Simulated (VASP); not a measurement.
A run of VASP 6.6.1 is set up as follows.

File INCAR:

```
SYSTEM = Be3CdSe4
PREC = Accurate ; ENCUT = 600
EDIFF = 1E-7 ; ISMEAR = 0
SIGMA = 0.15 ; LREAL = .FALSE.
LASPH = .TRUE. ; NELM = 60
ALGO = Normal ; ISIF = 3
LWAVE = .FALSE. ; LCHARG = .FALSE.
GGA = PE ; IBRION = 2
NSW = 36 ; EDIFFG = -0.08
```

The input KPOINTS:

```
regular mesh
0
G
  3 3 1
  0 0 0
```

POSCAR

```
Be3CdSe4
1.0
    3.7700000000      0.0000000000      0.0000000000
    0.0000000000      3.7700000000      0.0000000000
    0.0000000000      0.0000000000     10.6600000000
Be Cd Se
3 1 4
Direct
    0.5000000000      0.5000000000      0.2600000000
    0.5000000000      0.5000000000      0.7400000000
    0.0000000000      0.0000000000      0.5000000000
    0.0000000000      0.0000000000      0.0000000000
    0.5000000000      0.0000000000      0.3800000000
    0.0000000000      0.5000000000      0.6200000000
    0.5000000000      0.0000000000      0.8600000000
    0.0000000000      0.5000000000      0.1400000000
```

Potentials or basis: VASP PAW PBE potentials, release 64 (Be, Cd, Se).

Launch:

```console
$ cat potpaw_PBE.64/Be/POTCAR potpaw_PBE.64/Cd/POTCAR potpaw_PBE.64/Se/POTCAR > POTCAR
$ mpirun -np 1 vasp_std > vasp.out
```

**Question.** Predict the space group after relaxing (to 0.1 Å).

**Answer.** P-4m2 (No. 115).

**Question.** What does it give for the relaxed cell?

**Answer.** a = 3.835 Å, b = 3.835 Å, c = 10.917 Å, α = 90.00°, β = 90.00°, γ = 90.00°.

**Question.** Predict the relaxed volume.

**Answer.** 20.07 Å³/atom.

Final structure:
```cif
data_structure
_symmetry_space_group_name_H-M 'P 1'
_symmetry_Int_Tables_number 1
_cell_length_a 3.8353
_cell_length_b 3.8353
_cell_length_c 10.9171
_cell_angle_alpha 90.000
_cell_angle_beta 90.000
_cell_angle_gamma 90.000
_cell_volume 160.58
loop_
_atom_site_label
_atom_site_type_symbol
_atom_site_fract_x
_atom_site_fract_y
_atom_site_fract_z
_atom_site_occupancy
Be1 Be 0.50000 0.50000 0.27483 1
Be2 Be 0.50000 0.50000 0.72517 1
Be3 Be 0.00000 0.00000 0.50000 1
Cd1 Cd 0.00000 0.00000 0.00000 1
Se1 Se 0.50000 0.00000 0.38740 1
Se2 Se 0.00000 0.50000 0.61260 1
Se3 Se 0.50000 0.00000 0.83395 1
Se4 Se 0.00000 0.50000 0.16606 1
```

Caveat: the k points lie up to 0.58 Å⁻¹ apart in the final cell.

Cost: the PBE cell relaxation behind this (8 atoms in its input) took 3.3 min of wall time on one MPI rank of Intel Xeon Platinum 8259CL (Skylake/Cascade Lake). The host was shared with other jobs.
